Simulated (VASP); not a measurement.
Set up this calculation in VASP 6.6.1, as the native input.

```
Task                   : single point
Functional             : PBE
Potentials or basis    : VASP PAW PBE potentials, release 64 (Pr, F)
Cutoff                 : 520 eV
k mesh                 : 12 × 12 × 6
Occupations            : gaussian, width 0.1 eV
Spin                   : no spin polarisation
Dipole correction      : no
Further INCAR settings : ALGO = Normal; EDIFF = 1e-06; NBANDS = 32
```

The structure of Pr2F3 lies in POSCAR:

```
Pr2F3
1.0
    3.8194599445      0.0000000000      0.0000000000
   -1.9097299723      3.3077493406      0.0000000000
    0.0000000000      0.0000000000      6.9273944383
Pr F
2 3
Direct
    0.6666666667      0.3333333333      0.7846002156
    0.3333333333      0.6666666667      0.2153997844
    0.6666666667      0.3333333333      0.3965886453
    0.3333333333      0.6666666667      0.6034113547
    0.0000000000      0.0000000000      0.0000000000
```

The cell was generated, and may not be a known phase.

These files were run (other wordings do the same):

INCAR

```
ALGO = Normal
EDIFF = 1E-6
ENCUT = 520
GGA = PE
ISIF = 2
ISMEAR = 0
LASPH = True
LCHARG = False
LREAL = False
LWAVE = False
NBANDS = 32
NELM = 80
PREC = Accurate
SIGMA = 0.1
```

KPOINTS

```
k-points
0
Gamma
  12 12 6
```

Potentials or basis: VASP PAW PBE potentials, release 64 (Pr, F).

The run is started by

```sh
$ cat potpaw_PBE.64/Pr/POTCAR potpaw_PBE.64/F/POTCAR > POTCAR
$ mpirun -np 1 vasp_std > vasp.out
```

Results of the run:

```json
{
  "Pressure": "-5.7 GPa",
  "Largest force": "0.442 eV/Å",
  "Band gap on the k mesh": "zero (an odd number of electrons rules out a gap without spin polarisation)"
}
```

Caveat: the cell stands under tension; spin-orbit coupling is left out, which moves the levels of the heavy elements; an odd number of electrons without spin polarisation forces a metal; a magnetic or distorted state may lie lower; the run has no spin polarisation; semilocal functionals describe open f shells poorly, which spoils levels, moments and volumes.

Run time: 4.6 min on 1 thread of Intel(R) Xeon(R) 6975P-C (Granite Rapids), on a shared host, peak memory 0.38 GiB.
